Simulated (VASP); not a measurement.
# As in VASP: single point with PBEsol

Aim: the single point of As with PBEsol.

All numbers are computed with VASP 6.6.1; they aren't measurements. Logs are shortened: lines on timing, memory, paths and dates and some standing lists are left out, and cuts for length are marked.

### Step 1. The cell of the first run

The cell holds a sheet with vacuum, 2 atoms: a = 3.544 Å, b = 3.544 Å, c = 26.600 Å, α = 90.00°, β = 90.00°, γ = 120.00°.

### Step 2. Single point, PBEsol

Input file INCAR:

```
SYSTEM = As
PREC     = Accurate       ! precision mode
ENCUT    = 400            ! plane-wave cutoff, eV
EDIFF    = 1E-6           ! SCF threshold, eV
ISMEAR   = 0              ! smearing method
SIGMA    = 0.03           ! smearing width, eV
LREAL    = .False.        ! projectors in reciprocal space
LASPH    = .True.         ! aspherical terms in the spheres
NELM     = 120            ! most SCF steps
ALGO     = Normal         ! electronic algorithm
ISIF     = 2              ! what is computed and relaxed
LWAVE    = .False.        ! write WAVECAR
LCHARG   = .False.        ! write CHGCAR
LDIPOL   = .True.       
IDIPOL   = 3            
DIPOL    = 0.5 0.5 0.289
GGA      = PS             ! functional
NBANDS   = 12             ! bands
GGA_COMPAT= .False.      
NELMDL   = -8
```

Input file KPOINTS:

```
regular mesh
0
Gamma
  12 12 1
  0 0 0
```

Input file POSCAR:

```
As
1.0
    3.5441019943      0.0000000000      0.0000000000
   -1.7720509971      3.0692823606      0.0000000000
    0.0000000000      0.0000000000     26.6000000028
As
2
Direct
    0.3333333333      0.6666666667      0.2633536693
    0.6666666667      0.3333333333      0.3155936991
```

Potentials or basis: VASP PAW PBE potentials, release 64 (As).

Launch:

```sh
$ cat potpaw_PBE.64/As/POTCAR > POTCAR
$ mpirun -np 1 vasp_std > vasp.out
```

OUTCAR:

```text
SYSTEM = As
   PREC = Accurate
   ENCUT = 400
   EDIFF = 1E-6
   ISMEAR = 0
   LREAL = .False.
   LASPH = .True.
   NELM = 120
   ISIF = 2
   GGA = PS
   NELMDL = -8

 ion  position               nearest neighbor table
   1  0.333  0.667  0.263-   2 2.47   2 2.47   2 2.47
   2  0.667  0.333  0.316-   1 2.47   1 2.47   1 2.47

  LATTYP: Found a hexagonal cell.
 ALAT       =     3.5441019943
 C/A-ratio  =     7.5054273397

  Lattice vectors:

 A1 = (   3.5441019943,   0.0000000000,   0.0000000000)
 A2 = (  -1.7720509971,   3.0692823606,   0.0000000000)
 A3 = (   0.0000000000,   0.0000000000,  26.6000000028)

Analysis of symmetry for initial positions (statically):
=====================================================================
 Subroutine PRICEL returns:
 Original cell was already a primitive cell.

 Routine SETGRP: Setting up the symmetry group for a
 hexagonal supercell.

 Subroutine GETGRP returns: Found 12 space group operations
 (whereof  6 operations were pure point group operations)
 out of a pool of 24 trial point group operations.

The static configuration has the point symmetry C_3v.
 The point group associated with its full space group is D_3d.

Analysis of symmetry for dynamics (positions and initial velocities):
=====================================================================
 Subroutine PRICEL returns:
 Original cell was already a primitive cell.

 Routine SETGRP: Setting up the symmetry group for a
 hexagonal supercell.

 Subroutine GETGRP returns: Found 12 space group operations
 (whereof  6 operations were pure point group operations)
 out of a pool of 24 trial point group operations.

The dynamic configuration has the point symmetry C_3v.
 The point group associated with its full space group is D_3d.

 Subroutine INISYM returns: Found 12 space group operations
 (whereof  6 operations are pure point group operations),
 and found     1 'primitive' translations

----------------------------------------------------------------------------------------

                                     Primitive cell

  volume of cell :     289.3508

  direct lattice vectors                    reciprocal lattice vectors
     3.544101994  0.000000000  0.000000000     0.282158923  0.162904530  0.000000000
    -1.772050997  3.069282361  0.000000000     0.000000000  0.325809060  0.000000000
     0.000000000  0.000000000 26.600000003     0.000000000  0.000000000  0.037593985

  length of vectors
     3.544101994  3.544101994 26.600000003     0.325809060  0.325809060  0.037593985

  position of ions in fractional coordinates (direct lattice)
     0.333333333  0.666666667  0.263353669
     0.666666667  0.333333333  0.315593699

  ion indices of the primitive-cell ions
   primitive index   ion index
                 1           1
                 2           2

----------------------------------------------------------------------------------------

 KPOINTS: regular mesh

Automatic generation of k-mesh.
 Grid dimensions read from file:
 generate k-points for:   12   12    1

 Generating k-lattice:

  Cartesian coordinates                     Fractional coordinates (reciprocal lattice)
     0.023513244  0.013575377  0.000000000     0.083333333  0.000000000  0.000000000
     0.000000000  0.027150755  0.000000000     0.000000000  0.083333333  0.000000000
     0.000000000  0.000000000  0.037593985     0.000000000  0.000000000  1.000000000

  Length of vectors
     0.027150755  0.027150755  0.037593985

  Shift w.r.t. Gamma in fractional coordinates (k-lattice)
     0.000000000  0.000000000  0.000000000

 Subroutine IBZKPT returns following result:
 ===========================================

 Found     19 irreducible k-points:

 Following reciprocal coordinates:
            Coordinates               Weight
  0.000000  0.000000  0.000000      1.000000
  0.083333  0.000000  0.000000      6.000000
  0.166667  0.000000  0.000000      6.000000
  0.250000  0.000000  0.000000      6.000000
  0.333333 -0.000000  0.000000      6.000000
  0.416667 -0.000000  0.000000      6.000000
[... 11 lines left out ...]
  0.333333  0.250000  0.000000     12.000000
  0.333333  0.333333  0.000000      2.000000
   k-points           NKPTS =     19   k-points in BZ     NKDIM =     19   number of bands    NBANDS=     12
   number of dos      NEDOS =    301   number of ions     NIONS =      2
   total plane-waves  NPLWV = 103680
   dimension x,y,z NGX =    24 NGY =   24 NGZ =  180
   dimension x,y,z NGXF=    48 NGYF=   48 NGZF=  360
   ions per type =               2
   NGX,Y,Z   is equivalent  to a cutoff of  11.26, 11.26, 11.25 a.u.
   NGXF,Y,Z  is equivalent  to a cutoff of  22.52, 22.52, 22.50 a.u.
 SYSTEM =  As
   PREC   = accura    normal or accurate (medium, high low for compatibility)
   ISTART =      0    job   : 0-new  1-cont  2-samecut
   ICHARG =      2    charge: 1-file 2-atom 10-const
   ISPIN  =      1    spin polarized calculation?
   LNONCOLLINEAR =      F non collinear calculations
   LSORBIT =      F    spin-orbit coupling
   LASPH  =      T    aspherical Exc in radial PAW
   ENCUT  =  400.0 eV  29.40 Ry    5.42 a.u.   5.78  5.78 43.38*2*pi/ulx,y,z
   NELM   =    120;   NELMIN=  2; NELMDL= -8     # of ELM steps
   EDIFF  = 0.1E-05   stopping-criterion for ELM
   LREAL  =      F    real-space projection
[... 7 lines left out ...]
   TEBEG  =    0.0;   TEEND  =   0.0 temperature during run
   PSTRESS=    0.0 pullay stress
   NELECT =      10.0000    total number of electrons
   NUPDOWN=      -1.0000    fix difference up-down
   EMIN   =  10.00;   EMAX   =-10.00  energy-range for DOS
   EFERMI =   0.00;   METHOD = LEGACY
   ISMEAR =     0;   SIGMA  =   0.03  broadening in eV -4-tet -1-fermi 0-gaus
   EFERMI_NEDOS =   21; number of points for ismear=-14 and -15
   IALGO  =     38    algorithm
   IMIX   =      4    mixing-type and parameters
     AMIX     =   0.40;   BMIX     =  1.00
     AMIX_MAG =   1.60;   BMIX_MAG =  1.00
  volume/ion in A,a.u.               =     144.68       976.32
  Fermi-wavevector in a.u.,A,eV,Ry     =   0.533253  1.007702  3.868935  0.284359
  Thomas-Fermi vector in A             =   1.557114
   LORBIT       =      0    0 simple, 1 ext, 2 COOP (PROOUT), +10 PAW based schemes
   GGA     = PS    functional components
   LHFCALC =     F    Hartree Fock is set to
   AEXX    =    0.0000 exact exchange contribution
   IVDW    =     0    specifies the selected vdW correction
   LEPSILON=     F    determine dielectric tensor
   LRPA    =     F    only Hartree local field effects (RPA)
 non-spin polarized calculation
 Gauss-broadening in eV      SIGMA  =   0.03
  energy-cutoff  :      400.00
  volume of cell :      289.35
 maximum number of plane-waves:      5284
 NGX is ok and might be reduce to    24

 dipolmoment           0.000000      0.000000     -0.000005 electrons x Angstroem

 number of electron      10.0000002 magnetization

 dipolmoment           0.000000      0.000000      0.000001 electrons x Angstroem

 Free energy of the ion-electron system (eV)
  ---------------------------------------------------
  ext. energy  EPLUGINS =         0.00000000
  ---------------------------------------------------
  free energy    TOTEN  =       -10.01100529 eV

  energy without entropy =      -10.01100529  energy(sigma->0) =      -10.01100529

 E-fermi :  -3.6784     XC(G=0):  -1.9978

 val. band max:       -3.8724498420   @ k =   0.0000   0.0000   0.0000
 cond. band min:      -2.3868265624   @ k =   0.3333  -0.0000   0.0000
 fundamental gap:      1.4856232796
 Fermi energy:        -3.6783786959

 k-point     1 :       0.0000    0.0000    0.0000
  band No.  band energies     occupation
      1     -17.7549      2.00000
      2     -11.1996      2.00000
      3      -4.6148      2.00000
      4      -3.8725      2.00000
      5      -3.8724      2.00000
      6      -1.7942      0.00000
      7      -0.3207      0.00000
      8      -0.3207      0.00000
      9       0.9775      0.00000
     10       1.2387      0.00000
     11       1.6288      0.00000
     12       1.9119      0.00000

 k-point     2 :       0.0833    0.0000    0.0000
  band No.  band energies     occupation
      1     -17.6578      2.00000
      2     -11.1749      2.00000
      3      -4.8238      2.00000
      4      -4.5621      2.00000
      5      -4.0967      2.00000
      6      -1.1887      0.00000
      7      -0.4092      0.00000
      8      -0.0920      0.00000
      9       1.1184      0.00000
     10       1.3508      0.00000
     11       1.7389      0.00000
     12       2.0266      0.00000

 k-point     3 :       0.1667    0.0000    0.0000
  band No.  band energies     occupation
      1     -17.3693      2.00000
      2     -11.1497      2.00000
      3      -6.2465      2.00000
      4      -4.5887      2.00000
      5      -4.4403      2.00000
      6      -1.6320      0.00000
      7       0.3472      0.00000
      8       0.3485      0.00000
      9       1.4655      0.00000
     10       1.7023      0.00000
     11       2.0663      0.00000
     12       2.3579      0.00000
[... 211 lines left out ...]
 k-point    18 :       0.3333    0.2500    0.0000
  band No.  band energies     occupation
      1     -14.6603      2.00000
      2     -13.3713      2.00000
      3      -8.3166      2.00000
      4      -6.5203      2.00000
      5      -5.5552      2.00000
      6      -1.8050      0.00000
      7       0.1830      0.00000
      8       0.8517      0.00000
      9       3.8583      0.00000
     10       4.4869      0.00000
     11       4.8198      0.00000
     12       5.3122      0.00000

 k-point    19 :       0.3333    0.3333    0.0000
  band No.  band energies     occupation
      1     -13.9961      2.00000
      2     -13.9961      2.00000
      3      -8.5700      2.00000
      4      -6.0120      2.00000
      5      -6.0120      2.00000
      6      -2.0740      0.00000
      7       0.7017      0.00000
      8       0.7017      0.00000
      9       4.1785      0.00000
     10       5.1837      0.00000
     11       5.1838      0.00000
     12       5.8808      0.00000

------------------------ aborting loop because EDIFF is reached ----------------------------------------

 vacuum level on the upper side and lower side of the slab       (xc-potential included)        -0.007        -0.007

  FORCE on cell =-STRESS in cart. coord.  units (eV):
  Direction    XX          YY          ZZ          XY          YZ          ZX
  --------------------------------------------------------------------------------------
  -------------------------------------------------------------------------------------
  Total        0.1084847      0.1084847      0.1509917      0.0000000     -0.0000000      0.0000000
  in kB        0.6006956      0.6006956      0.8360628      0.0000000     -0.0000000      0.0000000
  external PRESSURE =       0.6791513 kB  Pullay stress =       0.0000000 kB

 VOLUME and BASIS-vectors are now :
 -----------------------------------------------------------------------------
  energy-cutoff  :      400.00
  volume of cell :      289.35
      direct lattice vectors                 reciprocal lattice vectors
     3.544101994  0.000000000  0.000000000     0.282158923  0.162904530  0.000000000
    -1.772050997  3.069282361  0.000000000     0.000000000  0.325809060  0.000000000
     0.000000000  0.000000000 26.600000003     0.000000000  0.000000000  0.037593985

 POSITION                                       TOTAL-FORCE (eV/Angst)
 -----------------------------------------------------------------------------------
     -0.00000      2.04619      7.00521        -0.000000      0.000000     -0.114407
      1.77205      1.02309      8.39479         0.000000     -0.000000      0.114407
 -----------------------------------------------------------------------------------
    total drift:                               -0.000000     -0.000000      0.000011

  FREE ENERGIE OF THE ION-ELECTRON SYSTEM (eV)
  ---------------------------------------------------
  free  energy   TOTEN  =       -10.0110052905 eV

  energy  without entropy=      -10.0110052905  energy(sigma->0) =      -10.01100529

 vacuum level on the upper side and lower side of the slab         1.445         1.445
```

Wall time 1.7 min (1 thread of Intel Xeon 8481C, shared host); peak memory 0.3 GiB.

Results:

* Free energy: -10.0110 eV
* Largest force: 0.114 eV/Å
* Band gap on the k mesh: 1.49 eV (least direct gap 2.08 eV)

Forces on the atoms (eV/Å):
```
As   0.000  0.000 -0.114
As   0.000  0.000  0.114
```

Caveat: the PAW data sets were made with another functional, which shifts forces and pressure a little.
